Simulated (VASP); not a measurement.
# GaN (P3m1) in VASP: further runs, part 3 of 3

VASP 6.6.1.

## (6) Single point, PBE (mode 6 (319.1 1/cm) frozen in, largest displacement +0.125 Å)

The input, INCAR:

```
SYSTEM = GaN
PREC = Accurate ; ENCUT = 520
EDIFF = 1E-7 ; ISMEAR = 0
SIGMA = 0.05 ; LREAL = .False.
LASPH = .True. ; NELM = 60
ALGO = Normal ; ISIF = 2
LWAVE = .False. ; LCHARG = .True.
GGA = PE ; LELF = .True.
LVHAR = .True. ; NBANDS = 26
```

The input, KPOINTS:

```
regular mesh
0
Gamma
  12 12 6
  0 0 0
```

The input, POSCAR:

```
GaN
1.0
    3.2184289119      0.0000000000      0.0000000000
   -1.6092144560      2.7872411979      0.0000000000
    0.0000000000      0.0000000000      5.2430304311
Ga N
2 2
Direct
    0.3333333333      0.6666666667      1.0229728605
    0.6666666667      0.3333333333      0.4752905129
    0.3333333333      0.6666666667      0.3780104699
    0.6666666667      0.3333333333      0.8737261567
```

Potentials or basis: VASP PAW PBE potentials, release 64 (Ga_d, N).

Launch:

```sh
$ cat potpaw_PBE.64/Ga_d/POTCAR potpaw_PBE.64/N/POTCAR > POTCAR
$ mpirun -np 1 vasp_std > vasp.out
```

OUTCAR:

```text
SYSTEM = GaN
   PREC = Accurate
   ENCUT = 520
   EDIFF = 1E-7
   ISMEAR = 0
   LREAL = .False.
   LASPH = .True.
   NELM = 60
   ISIF = 2
   GGA = PE

 ion  position               nearest neighbor table
   1  0.333  0.667  0.023-   3 1.86   4 2.02   4 2.02   4 2.02
   2  0.667  0.333  0.475-   3 1.93   3 1.93   3 1.93   4 2.09
   3  0.333  0.667  0.378-   1 1.86   2 1.93   2 1.93   2 1.93
   4  0.667  0.333  0.874-   1 2.02   1 2.02   1 2.02   2 2.09

  LATTYP: Found a hexagonal cell.
 ALAT       =     3.2184289119
 C/A-ratio  =     1.6290651665

  Lattice vectors:

 A1 = (   3.2184289119,   0.0000000000,   0.0000000000)
 A2 = (  -1.6092144560,   2.7872411979,   0.0000000000)
 A3 = (   0.0000000000,   0.0000000000,   5.2430304311)

Analysis of symmetry for initial positions (statically):
=====================================================================
 Subroutine PRICEL returns:
 Original cell was already a primitive cell.

 Routine SETGRP: Setting up the symmetry group for a
 hexagonal supercell.

 Subroutine GETGRP returns: Found  6 space group operations
 (whereof  6 operations were pure point group operations)
 out of a pool of 24 trial point group operations.

The static configuration has the point symmetry C_3v.

Analysis of symmetry for dynamics (positions and initial velocities):
=====================================================================
 Subroutine PRICEL returns:
 Original cell was already a primitive cell.

 Routine SETGRP: Setting up the symmetry group for a
 hexagonal supercell.

 Subroutine GETGRP returns: Found  6 space group operations
 (whereof  6 operations were pure point group operations)
 out of a pool of 24 trial point group operations.

The dynamic configuration has the point symmetry C_3v.

 Subroutine INISYM returns: Found  6 space group operations
 (whereof  6 operations are pure point group operations),
 and found     1 'primitive' translations

----------------------------------------------------------------------------------------

                                     Primitive cell

  volume of cell :      47.0328

  direct lattice vectors                    reciprocal lattice vectors
     3.218428912  0.000000000  0.000000000     0.310710607  0.179388852  0.000000000
    -1.609214456  2.787241198  0.000000000     0.000000000  0.358777705  0.000000000
     0.000000000  0.000000000  5.243030431     0.000000000  0.000000000  0.190729391

  length of vectors
     3.218428912  3.218428912  5.243030431     0.358777705  0.358777705  0.190729391

  position of ions in fractional coordinates (direct lattice)
     0.333333333  0.666666667  0.022972860
     0.666666667  0.333333333  0.475290513
     0.333333333  0.666666667  0.378010470
     0.666666667  0.333333333  0.873726157

  ion indices of the primitive-cell ions
   primitive index   ion index
                 1           1
                 2           2
                 3           3
                 4           4

----------------------------------------------------------------------------------------

 KPOINTS: regular mesh

Automatic generation of k-mesh.
 Grid dimensions read from file:
 generate k-points for:   12   12    6

 Generating k-lattice:

  Cartesian coordinates                     Fractional coordinates (reciprocal lattice)
     0.025892551  0.014949071  0.000000000     0.083333333  0.000000000  0.000000000
     0.000000000  0.029898142  0.000000000     0.000000000  0.083333333  0.000000000
     0.000000000  0.000000000  0.031788232     0.000000000  0.000000000  0.166666667

  Length of vectors
     0.029898142  0.029898142  0.031788232

  Shift w.r.t. Gamma in fractional coordinates (k-lattice)
     0.000000000  0.000000000  0.000000000

 Subroutine IBZKPT returns following result:
 ===========================================

 Found    100 irreducible k-points:

 Following reciprocal coordinates:
            Coordinates               Weight
  0.000000  0.000000  0.000000      1.000000
  0.083333  0.000000  0.000000      6.000000
  0.166667  0.000000  0.000000      6.000000
  0.250000  0.000000  0.000000      6.000000
  0.333333  0.000000  0.000000      6.000000
  0.416667  0.000000  0.000000      6.000000
[... 16 lines left out ...]
  0.166667  0.000000  0.166667      6.000000
  0.000000  0.166667  0.166667      6.000000
 [... further k-points ...]
   k-points           NKPTS =    100   k-points in BZ     NKDIM =    100   number of bands    NBANDS=     26
   number of dos      NEDOS =    301   number of ions     NIONS =      4
   total plane-waves  NPLWV =  23040
   dimension x,y,z NGX =    24 NGY =   24 NGZ =   40
   dimension x,y,z NGXF=    48 NGYF=   48 NGZF=   80
   ions per type =               2   2
   NGX,Y,Z   is equivalent  to a cutoff of  12.40, 12.40, 12.68 a.u.
   NGXF,Y,Z  is equivalent  to a cutoff of  24.79, 24.79, 25.37 a.u.
 SYSTEM =  GaN
   PREC   = accura    normal or accurate (medium, high low for compatibility)
   ISTART =      0    job   : 0-new  1-cont  2-samecut
   ICHARG =      2    charge: 1-file 2-atom 10-const
   ISPIN  =      1    spin polarized calculation?
   LNONCOLLINEAR =      F non collinear calculations
   LSORBIT =      F    spin-orbit coupling
   LASPH  =      T    aspherical Exc in radial PAW
   ENCUT  =  520.0 eV  38.22 Ry    6.18 a.u.   5.98  5.98  9.75*2*pi/ulx,y,z
   NELM   =     60;   NELMIN=  2; NELMDL= -5     # of ELM steps
   EDIFF  = 0.1E-06   stopping-criterion for ELM
   LREAL  =      F    real-space projection
   EDIFFG = 0.1E-05   stopping-criterion for IOM
   NSW    =      0    number of steps for IOM
   IBRION =     -1    ionic relax: 0-MD 1-quasi-New 2-CG
   NFREE  =      0    steps in history (QN), initial steepest desc. (CG)
   ISIF   =      2    stress and relaxation
   ISYM   =      2    0-nonsym 1-usesym 2-fastsym
   POTIM  = 0.5000    time-step for ionic-motion
   TEBEG  =    0.0;   TEEND  =   0.0 temperature during run
   PSTRESS=    0.0 pullay stress
   NELECT =      36.0000    total number of electrons
   NUPDOWN=      -1.0000    fix difference up-down
   EMIN   =  10.00;   EMAX   =-10.00  energy-range for DOS
   EFERMI =   0.00;   METHOD = LEGACY
   ISMEAR =     0;   SIGMA  =   0.05  broadening in eV -4-tet -1-fermi 0-gaus
   EFERMI_NEDOS =   21; number of points for ismear=-14 and -15
   IALGO  =     38    algorithm
   IMIX   =      4    mixing-type and parameters
     AMIX     =   0.40;   BMIX     =  1.00
     AMIX_MAG =   1.60;   BMIX_MAG =  1.00
  volume/ion in A,a.u.               =      11.76        79.35
  Fermi-wavevector in a.u.,A,eV,Ry     =   1.497529  2.829920 30.512351  2.242595
  Thomas-Fermi vector in A             =   2.609406
   LORBIT       =      0    0 simple, 1 ext, 2 COOP (PROOUT), +10 PAW based schemes
   GGA     = PE    functional components
   LHFCALC =     F    Hartree Fock is set to
   AEXX    =    0.0000 exact exchange contribution
   IVDW    =     0    specifies the selected vdW correction
   LEPSILON=     F    determine dielectric tensor
   LRPA    =     F    only Hartree local field effects (RPA)
 non-spin polarized calculation
 Gauss-broadening in eV      SIGMA  =   0.05
  energy-cutoff  :      520.00
  volume of cell :       47.03
 maximum number of plane-waves:      1290
   NGX = 11   NGY = 11   NGZ = 19

 number of electron      35.9999961 magnetization

 Free energy of the ion-electron system (eV)
  ---------------------------------------------------
  ext. energy  EPLUGINS =         0.00000000
  ---------------------------------------------------
  free energy    TOTEN  =       -23.91801071 eV

  energy without entropy =      -23.91801071  energy(sigma->0) =      -23.91801071

 E-fermi :   5.7007     XC(G=0): -11.5126

 val. band max:        5.4446133928   @ k =   0.0000   0.0000   0.0000
 cond. band min:       6.5326291625   @ k =   0.0000   0.0000   0.0000
 fundamental gap:      1.0880157697
 Fermi energy:         5.7006900071

 k-point     1 :       0.0000    0.0000    0.0000
  band No.  band energies     occupation
      1     -11.3780      2.00000
      2      -9.5021      2.00000
      3      -8.8537      2.00000
      4      -8.8537      2.00000
      5      -8.5576      2.00000
      6      -8.5576      2.00000
[... 685 lines left out ...]
     25      15.9500      0.00000
     26      16.4393      0.00000

 [... further k-points ...]

------------------------ aborting loop because EDIFF is reached ----------------------------------------

  FORCE on cell =-STRESS in cart. coord.  units (eV):
  Direction    XX          YY          ZZ          XY          YZ          ZX
  --------------------------------------------------------------------------------------
  -------------------------------------------------------------------------------------
  Total        0.4361009      0.4361009      0.9258859     -0.0000000     -0.0000000      0.0000000
  in kB       14.8558214     14.8558214     31.5404019     -0.0000000     -0.0000000      0.0000000
  external PRESSURE =      20.4173482 kB  Pullay stress =       0.0000000 kB

 VOLUME and BASIS-vectors are now :
 -----------------------------------------------------------------------------
  energy-cutoff  :      520.00
  volume of cell :       47.03
      direct lattice vectors                 reciprocal lattice vectors
     3.218428912  0.000000000  0.000000000     0.310710607  0.179388852  0.000000000
    -1.609214456  2.787241198  0.000000000     0.000000000  0.358777705  0.000000000
     0.000000000  0.000000000  5.243030431     0.000000000  0.000000000  0.190729391

 POSITION                                       TOTAL-FORCE (eV/Angst)
 -----------------------------------------------------------------------------------
     -0.00000      1.85816      0.12045        -0.000000     -0.000000     -3.770886
      1.60921      0.92908      2.49196         0.000000     -0.000000      2.804878
     -0.00000      1.85816      1.98192        -0.000000      0.000000      0.491193
      1.60921      0.92908      4.58097         0.000000      0.000000      0.474816
 -----------------------------------------------------------------------------------
    total drift:                                0.000001     -0.000001     -0.000430

  FREE ENERGIE OF THE ION-ELECTRON SYSTEM (eV)
  ---------------------------------------------------
  free  energy   TOTEN  =       -23.9180107135 eV

  energy  without entropy=      -23.9180107135  energy(sigma->0) =      -23.91801071
```

It took 3.1 min on 1 thread of AMD EPYC 7R13, shared host; peak memory 0.2 GiB.

Results:

```yaml
Free_energy: -23.9180 eV
Pressure: 2.0 GPa
Largest_force: 3.771 eV/Å
Band_gap_on_the_k_mesh: 1.09 eV, direct
```

Forces in eV/Å, atoms in the order of the input:
```
Ga   0.000  0.000 -3.771
Ga   0.000  0.000  2.805
N    0.000  0.000  0.491
N    0.000  0.000  0.475
```

Levels at points of the mesh, in eV from the valence-band top:
```
           k point  band 14  band 15  band 16  band 17  band 18  band 19  band 20  band 21  band 22  band 23
(0.00, 0.00, 0.00)    -1.92    -1.92    -0.47     0.00     0.00     1.09     3.73     8.50     9.09     9.09
(0.50, 0.00, 0.00)    -5.42    -4.44    -3.51    -2.48    -1.02     4.09     5.18     5.54     7.86     9.56
(0.00, 0.00, 0.50)    -3.70    -1.79    -1.79    -0.15    -0.15     3.06     4.05     7.52     8.38     9.25
(0.50, 0.00, 0.50)    -6.30    -3.25    -2.61    -1.82    -1.42     3.66     3.78     6.77     7.47     9.05
```

Caveat: the cell differs from its parent crystal (mode 6 (319.1 1/cm) frozen in, largest displacement +0.125 Å); forces of over 1 eV/Å act on the atoms, so gaps and moduli don't describe the material at rest.

## (7) Single point, PBE (mode 6 (319.1 1/cm) frozen in, largest displacement +0.075 Å)

The input, INCAR:

```
PREC     = Accurate       # precision mode
ENCUT    = 520            # plane-wave cutoff, eV
EDIFF    = 1E-7           # SCF threshold, eV
ISMEAR   = 0              # smearing method
SIGMA    = 0.05           # smearing width, eV
LREAL    = False          # projectors in reciprocal space
LASPH    = True           # aspherical terms in the spheres
NELM     = 60             # most SCF steps
ALGO     = Normal         # electronic algorithm
ISIF     = 2              # what is computed and relaxed
LWAVE    = False          # write WAVECAR
LCHARG   = False          # write CHGCAR
GGA      = PE             # functional
NBANDS   = 26             # bands
```

The input, KPOINTS:

```
regular mesh
0
Gamma
  12 12 6
```

The input, POSCAR:

```
GaN
1.0
    3.2184289119      0.0000000000      0.0000000000
   -1.6092144560      2.7872411979      0.0000000000
    0.0000000000      0.0000000000      5.2430304311
Ga N
2 2
Direct
    0.3333333333      0.6666666667      1.0134363910
    0.6666666667      0.3333333333      0.4848269824
    0.3333333333      0.6666666667      0.3771536073
    0.6666666667      0.3333333333      0.8745830193
```

Potentials or basis: VASP PAW PBE potentials, release 64 (Ga_d, N).

Launch:

```sh
$ cat potpaw_PBE.64/Ga_d/POTCAR potpaw_PBE.64/N/POTCAR > POTCAR
$ mpirun -np 1 vasp_std > vasp.out
```

OUTCAR:

```text
PREC = Accurate
   ENCUT = 520
   EDIFF = 1E-7
   ISMEAR = 0
   LREAL = False
   LASPH = True
   NELM = 60
   ISIF = 2
   GGA = PE

 ion  position               nearest neighbor table
   1  0.333  0.667  0.013-   3 1.91   4 2.00   4 2.00   4 2.00
   2  0.667  0.333  0.485-   3 1.94   3 1.94   3 1.94   4 2.04
   3  0.333  0.667  0.377-   1 1.91   2 1.94   2 1.94   2 1.94
   4  0.667  0.333  0.875-   1 2.00   1 2.00   1 2.00   2 2.04

  LATTYP: Found a hexagonal cell.
 ALAT       =     3.2184289119
 C/A-ratio  =     1.6290651665

  Lattice vectors:

 A1 = (   3.2184289119,   0.0000000000,   0.0000000000)
 A2 = (  -1.6092144560,   2.7872411979,   0.0000000000)
 A3 = (   0.0000000000,   0.0000000000,   5.2430304311)

Analysis of symmetry for initial positions (statically):
=====================================================================
 Subroutine PRICEL returns:
 Original cell was already a primitive cell.

 Routine SETGRP: Setting up the symmetry group for a
 hexagonal supercell.

 Subroutine GETGRP returns: Found  6 space group operations
 (whereof  6 operations were pure point group operations)
 out of a pool of 24 trial point group operations.

The static configuration has the point symmetry C_3v.

Analysis of symmetry for dynamics (positions and initial velocities):
=====================================================================
 Subroutine PRICEL returns:
 Original cell was already a primitive cell.

 Routine SETGRP: Setting up the symmetry group for a
 hexagonal supercell.

 Subroutine GETGRP returns: Found  6 space group operations
 (whereof  6 operations were pure point group operations)
 out of a pool of 24 trial point group operations.

The dynamic configuration has the point symmetry C_3v.

 Subroutine INISYM returns: Found  6 space group operations
 (whereof  6 operations are pure point group operations),
 and found     1 'primitive' translations

[... 115 lines left out ...]
   IALGO  =     38    algorithm
   IMIX   =      4    mixing-type and parameters
     AMIX     =   0.40;   BMIX     =  1.00
     AMIX_MAG =   1.60;   BMIX_MAG =  1.00
  volume/ion in A,a.u.               =      11.76        79.35
  Fermi-wavevector in a.u.,A,eV,Ry     =   1.497529  2.829920 30.512351  2.242595
  Thomas-Fermi vector in A             =   2.609406
   LORBIT       =      0    0 simple, 1 ext, 2 COOP (PROOUT), +10 PAW based schemes
   GGA     = PE    functional components
   LHFCALC =     F    Hartree Fock is set to
   AEXX    =    0.0000 exact exchange contribution
   IVDW    =     0    specifies the selected vdW correction
   LEPSILON=     F    determine dielectric tensor
   LRPA    =     F    only Hartree local field effects (RPA)
 non-spin polarized calculation
 Gauss-broadening in eV      SIGMA  =   0.05
  energy-cutoff  :      520.00
  volume of cell :       47.03
 maximum number of plane-waves:      1290
   NGX = 11   NGY = 11   NGZ = 19

 number of electron      35.9999965 magnetization

 Free energy of the ion-electron system (eV)
  ---------------------------------------------------
  ext. energy  EPLUGINS =         0.00000000
  ---------------------------------------------------
  free energy    TOTEN  =       -24.18056424 eV

  energy without entropy =      -24.18056424  energy(sigma->0) =      -24.18056424

 E-fermi :   5.4385     XC(G=0): -11.5142

 val. band max:        5.2042683503   @ k =   0.0000   0.0000   0.0000
 cond. band min:       6.6525085750   @ k =   0.0000   0.0000   0.0000
 fundamental gap:      1.4482402247
 Fermi energy:         5.4384993874

 k-point     1 :       0.0000    0.0000    0.0000
  band No.  band energies     occupation
      1     -11.0197      2.00000
      2      -9.6957      2.00000
      3      -8.6396      2.00000
      4      -8.6396      2.00000
      5      -8.4552      2.00000
      6      -8.3693      2.00000
[... 685 lines left out ...]
     25      15.8505      0.00000
     26      16.6187      0.00000

 [... further k-points ...]

------------------------ aborting loop because EDIFF is reached ----------------------------------------

  FORCE on cell =-STRESS in cart. coord.  units (eV):
  Direction    XX          YY          ZZ          XY          YZ          ZX
  --------------------------------------------------------------------------------------
  -------------------------------------------------------------------------------------
  Total        0.1771532      0.1771532      0.3569652     -0.0000000      0.0000000      0.0000000
  in kB        6.0347417      6.0347417     12.1600576     -0.0000000      0.0000000      0.0000000
  external PRESSURE =       8.0765136 kB  Pullay stress =       0.0000000 kB

 VOLUME and BASIS-vectors are now :
 -----------------------------------------------------------------------------
  energy-cutoff  :      520.00
  volume of cell :       47.03
      direct lattice vectors                 reciprocal lattice vectors
     3.218428912  0.000000000  0.000000000     0.310710607  0.179388852  0.000000000
    -1.609214456  2.787241198  0.000000000     0.000000000  0.358777705  0.000000000
     0.000000000  0.000000000  5.243030431     0.000000000  0.000000000  0.190729391

 POSITION                                       TOTAL-FORCE (eV/Angst)
 -----------------------------------------------------------------------------------
     -0.00000      1.85816      0.07045         0.000000     -0.000000     -2.135505
      1.60921      0.92908      2.54196         0.000000     -0.000000      1.790667
     -0.00000      1.85816      1.97743        -0.000000      0.000000      0.146238
      1.60921      0.92908      4.58547        -0.000000     -0.000000      0.198600
 -----------------------------------------------------------------------------------
    total drift:                               -0.000000     -0.000001     -0.001309

  FREE ENERGIE OF THE ION-ELECTRON SYSTEM (eV)
  ---------------------------------------------------
  free  energy   TOTEN  =       -24.1805642392 eV

  energy  without entropy=      -24.1805642392  energy(sigma->0) =      -24.18056424
```

Run time: 2.8 min. Hardware: 1 thread of AMD EPYC 7R13, shared host; peak memory 0.2 GiB.

Results:

```
Free energy            : -24.1806 eV
Pressure               : 0.8 GPa
Largest force          : 2.136 eV/Å
Band gap on the k mesh : 1.45 eV, direct
```

Forces in eV/Å, atoms in the order of the input:
```
Ga   0.000  0.000 -2.136
Ga   0.000  0.000  1.791
N    0.000  0.000  0.146
N    0.000  0.000  0.199
```

Caveat: the cell differs from its parent crystal (mode 6 (319.1 1/cm) frozen in, largest displacement +0.075 Å); forces of over 1 eV/Å act on the atoms, so gaps and moduli don't describe the material at rest.
